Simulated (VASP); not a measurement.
# Nb2Si2O (I4/mmm) in VASP: single point with PBE

Aim: the single point of Nb2Si2O with PBE.

All numbers are computed with VASP 6.6.1; they aren't measurements. Logs are shortened: lines on timing, memory, paths and dates and some standing lists are left out, and cuts for length are marked.

## 1. The cell of the first run

The structure is tetragonal, space group I4/mmm (No. 139). The conventional cell has a = 3.896 Å, b = 3.896 Å, c = 9.113 Å, α = 90.00°, β = 90.00°, γ = 90.00°. Within 3.0 Å of Nb (site symmetry 4mm) lie 4 Si at 2.25 Å and 1 Nb at 2.32 Å and 4 O at 2.99 Å. Si (site symmetry -4m2) has 4 Nb at 2.25 Å and 4 Si at 2.75 Å and 4 O at 3.00 Å within 3.0 Å. O (site symmetry 4/mmm) has 10 Nb at 2.99 to 3.40 Å and 8 Si at 3.00 Å and 4 O at 3.90 Å within 3.9 Å.

The cell was generated, and may not be a known phase.

## 2. Single point, PBE, collinear spin, zero start

INCAR

```
SYSTEM = Nb2Si2O
PREC     = Accurate       ! precision mode
ENCUT    = 600            ! plane-wave cutoff, eV
EDIFF    = 1E-6           ! SCF threshold, eV
ISMEAR   = 0              ! smearing method
SIGMA    = 0.1            ! smearing width, eV
LREAL    = .False.        ! projectors in reciprocal space
LASPH    = .True.         ! aspherical terms in the spheres
NELM     = 200            ! most SCF steps
ALGO     = Normal         ! electronic algorithm
ISIF     = 2              ! what is computed and relaxed
LWAVE    = .False.        ! write WAVECAR
LCHARG   = .False.        ! write CHGCAR
ISPIN    = 2              ! spin polarisation
MAGMOM   = 0 0 0 0 0      ! initial moments
LORBIT   = 11             ! projections on sites
LMAXMIX  = 4              ! l up to which the mixer works
GGA      = PE             ! functional
NBANDS   = 32             ! bands
GGA_COMPAT= .False.
```

KPOINTS

```
Automatic mesh
0
Gamma
  6 6 6
  0 0 0
```

POSCAR

```
Nb2Si2O
1.0
   -1.9480471200      1.9480471200      4.5563286100
    1.9480471200     -1.9480471200      4.5563286100
    1.9480471200      1.9480471200     -4.5563286100
Nb Si O
2 2 1
Direct
    0.3725999900      0.3725999900      0.0000000000
    0.6274000100      0.6274000100      0.0000000000
    0.7500000000      0.2500000000      0.5000000000
    0.2500000000      0.7500000000      0.5000000000
    0.0000000000      0.0000000000      0.0000000000
```

Potentials or basis: VASP PAW PBE potentials, release 64 (Nb_sv, Si, O).

On the command line:

```console
$ cat potpaw_PBE.64/Nb_sv/POTCAR potpaw_PBE.64/Si/POTCAR potpaw_PBE.64/O/POTCAR > POTCAR
$ mpirun -np 1 vasp_std > vasp.out
```

OUTCAR:

```text
SYSTEM = Nb2Si2O
   PREC = Accurate
   ENCUT = 600
   EDIFF = 1E-6
   ISMEAR = 0
   LREAL = .False.
   LASPH = .True.
   NELM = 200
   ISIF = 2
   ISPIN = 2
   LORBIT = 11
   GGA = PE

 ion  position               nearest neighbor table
   1  0.373  0.373  0.000-   3 2.25   4 2.25   4 2.25   3 2.25   2 2.32
   2  0.627  0.627  0.000-   4 2.25   3 2.25   3 2.25   4 2.25   1 2.32
   3  0.750  0.250  0.500-   1 2.25   2 2.25   1 2.25   2 2.25   4 2.75   4 2.75   4 2.75   4 2.75

   4  0.250  0.750  0.500-   1 2.25   2 2.25   1 2.25   2 2.25   3 2.75   3 2.75   3 2.75   3 2.75

   5  0.000  0.000  0.000-

  LATTYP: Found a body centered tetragonal cell.
 ALAT       =     3.8960942400
 C/A-ratio  =     2.3389211499

  Lattice vectors:

 A1 = (  -1.9480471200,   1.9480471200,   4.5563286100)
 A2 = (   1.9480471200,  -1.9480471200,   4.5563286100)
 A3 = (   1.9480471200,   1.9480471200,  -4.5563286100)

Analysis of symmetry for initial positions (statically):
=====================================================================
 Subroutine PRICEL returns:
 Original cell was already a primitive cell.

 Routine SETGRP: Setting up the symmetry group for a
 body centered tetragonal supercell.

 Subroutine GETGRP returns: Found 16 space group operations
 (whereof 16 operations were pure point group operations)
 out of a pool of 16 trial point group operations.

The static configuration has the point symmetry D_4h.

Analysis of symmetry for dynamics (positions and initial velocities):
=====================================================================
 Subroutine PRICEL returns:
 Original cell was already a primitive cell.

 Routine SETGRP: Setting up the symmetry group for a
 body centered tetragonal supercell.

 Subroutine GETGRP returns: Found 16 space group operations
 (whereof 16 operations were pure point group operations)
 out of a pool of 16 trial point group operations.

The dynamic configuration has the point symmetry D_4h.

Analysis of structural, dynamic, and magnetic symmetry:
=====================================================================
 Subroutine PRICEL returns:
 Original cell was already a primitive cell.

 Routine SETGRP: Setting up the symmetry group for a
 body centered tetragonal supercell.

 Subroutine GETGRP returns: Found 16 space group operations
 (whereof 16 operations were pure point group operations)
 out of a pool of 16 trial point group operations.

The overall configuration has the point symmetry D_4h.

 Subroutine INISYM returns: Found 16 space group operations
 (whereof 16 operations are pure point group operations),
 and found     1 'primitive' translations

[... 135 lines left out ...]
 maximum number of plane-waves:      2332
 NGX is ok and might be reduce to    48

 number of electron      40.0000001 magnetization      -0.0001074

 number of electron      40.0000002 magnetization       0.0000816

 Free energy of the ion-electron system (eV)
  ---------------------------------------------------
  ext. energy  EPLUGINS =         0.00000000
  ---------------------------------------------------
  free energy    TOTEN  =       -28.67088587 eV

  energy without entropy =      -28.65873042  energy(sigma->0) =      -28.66480814

 E-fermi :   9.9746     XC(G=0): -11.8078

 val. band max:        9.9724268118   @ k =   0.1667   0.0000   0.0000
 cond. band min:       9.9935978122   @ k =  -0.1667  -0.1667   0.1667
 fundamental gap:      0.0211710004
 Fermi energy:         9.9746298591

 spin component 1

 k-point     1 :       0.0000    0.0000    0.0000
  band No.  band energies     occupation
      1     -44.3343      1.00000
      2     -43.8791      1.00000
      3     -21.7519      1.00000
      4     -20.5681      1.00000
      5     -20.5681      1.00000
      6     -20.3602      1.00000
[... 829 lines left out ...]
     31      18.3792      0.00000
     32      19.6301      0.00000

 [... further k-points ...]

 spin component 2

 k-point     1 :       0.0000    0.0000    0.0000
  band No.  band energies     occupation
      1     -44.3343      1.00000
      2     -43.8791      1.00000
      3     -21.7519      1.00000
      4     -20.5681      1.00000
      5     -20.5681      1.00000
      6     -20.3602      1.00000
[... 829 lines left out ...]
     31      18.3792      0.00000
     32      19.6067      0.00000

 [... further k-points ...]

------------------------ aborting loop because EDIFF is reached ----------------------------------------

  FORCE on cell =-STRESS in cart. coord.  units (eV):
  Direction    XX          YY          ZZ          XY          YZ          ZX
  --------------------------------------------------------------------------------------
  -------------------------------------------------------------------------------------
  Total       20.1487024     20.1487024     23.7139907      0.0000000     -0.0000000      0.0000000
  in kB      466.7493484    466.7493484    549.3400744      0.0000000     -0.0000000      0.0000000
  external PRESSURE =     494.2795904 kB  Pullay stress =       0.0000000 kB

 VOLUME and BASIS-vectors are now :
 -----------------------------------------------------------------------------
  energy-cutoff  :      600.00
  volume of cell :       69.16
      direct lattice vectors                 reciprocal lattice vectors
    -1.948047120  1.948047120  4.556328610     0.000000000  0.256667303  0.109737476
     1.948047120 -1.948047120  4.556328610     0.256667303  0.000000000  0.109737476
     1.948047120  1.948047120 -4.556328610     0.256667303  0.256667303  0.000000000

 POSITION                                       TOTAL-FORCE (eV/Angst)
 -----------------------------------------------------------------------------------
      0.00000      0.00000      3.39538        -0.000000     -0.000000      3.577869
      0.00000      0.00000      5.71728         0.000000      0.000000     -3.577869
      0.00000      1.94805      2.27816        -0.000000     -0.000000     -0.000000
      1.94805      0.00000      2.27816        -0.000000     -0.000000     -0.000000
      0.00000      0.00000      0.00000        -0.000000     -0.000000      0.000000
 -----------------------------------------------------------------------------------
    total drift:                                0.000000     -0.000000      0.000000

  FREE ENERGIE OF THE ION-ELECTRON SYSTEM (eV)
  ---------------------------------------------------
  free  energy   TOTEN  =       -28.6708858699 eV

  energy  without entropy=      -28.6587304191  energy(sigma->0) =      -28.66480814

 total charge

# of ion       s       p       d       tot
------------------------------------------
    1        2.192   5.980   3.278  11.449
    2        2.192   5.980   3.278  11.449
    3        0.874   1.041   0.000   1.915
    4        0.874   1.041   0.000   1.915
    5        1.605   3.150   0.000   4.755
--------------------------------------------------
tot          7.738  17.191   6.555  31.484

 magnetization (x)

# of ion       s       p       d       tot
------------------------------------------
    1        0.000  -0.000  -0.000  -0.000
    2        0.000  -0.000  -0.000  -0.000
    3        0.000   0.000   0.000   0.000
    4        0.000   0.000   0.000   0.000
    5        0.000   0.000   0.000   0.000
--------------------------------------------------
tot          0.000   0.000  -0.000   0.000
```

stdout:

```text
POSCAR found type information on POSCAR NbSiO
 POSCAR found :  3 types and       5 ions
 scaLAPACK will be used
 LDA part: xc-table for (Slater+PW92), standard interpolation
 POSCAR, INCAR and KPOINTS ok, starting setup
 FFT: planning ... GRIDC
 FFT: planning ... GRID_SOFT
 FFT: planning ... GRID
 WAVECAR not read
 entering main loop
```

Run time: 5 min. Hardware: 1 thread of Intel Xeon 8481C, shared host; peak memory 0.48 GiB.

Results:

```
Free energy                                           : -28.6709 eV
Pressure                                              : 49.4 GPa
Largest force                                         : 3.578 eV/Å
Band gap on the k mesh                                : zero (filled and empty bands overlap)
Net moment                                            : 0.00 μB per cell
Valence electrons inside the program's atomic spheres : Nb 11.45; Si 1.92; O 4.75
```

Forces on the atoms (eV/Å):
```
Nb   0.000  0.000  3.578
Nb   0.000  0.000 -3.578
Si   0.000  0.000  0.000
Si   0.000  0.000  0.000
O    0.000  0.000  0.000
```

Stress tensor (GPa, compression positive):
```
46.67  0.00  0.00
 0.00 46.67  0.00
 0.00  0.00 54.93
```

Levels at points of the mesh, in eV from the Fermi level:
Spin up:
```tsv
k point	band 18	band 19	band 20	band 21	band 22	band 23
(0.00, 0.00, 0.00)	-1.19	-1.14	-0.46	-0.46	0.12	2.08
(0.50, 0.00, 0.00)	-1.46	-1.19	-0.58	0.19	0.49	1.36
(0.50, 0.50, 0.00)	-0.50	-0.40	-0.18	0.86	1.25	1.68
(0.50, 0.50, 0.50)	-1.40	-0.65	-0.47	1.12	1.44	1.44
```
Spin down:
```tsv
k point	band 18	band 19	band 20	band 21	band 22	band 23
(0.00, 0.00, 0.00)	-1.19	-1.14	-0.46	-0.46	0.12	2.08
(0.50, 0.00, 0.00)	-1.46	-1.19	-0.58	0.19	0.49	1.36
(0.50, 0.50, 0.00)	-0.50	-0.40	-0.18	0.86	1.25	1.68
(0.50, 0.50, 0.50)	-1.40	-0.65	-0.47	1.12	1.44	1.44
```

Caveat: the stress differs along the axes, from 47 to 55 GPa; forces of over 1 eV/Å act on the atoms, so gaps and moduli don't describe the material at rest.

The gap in the log of VASP goes by the Fermi energy; the results here count the filled bands.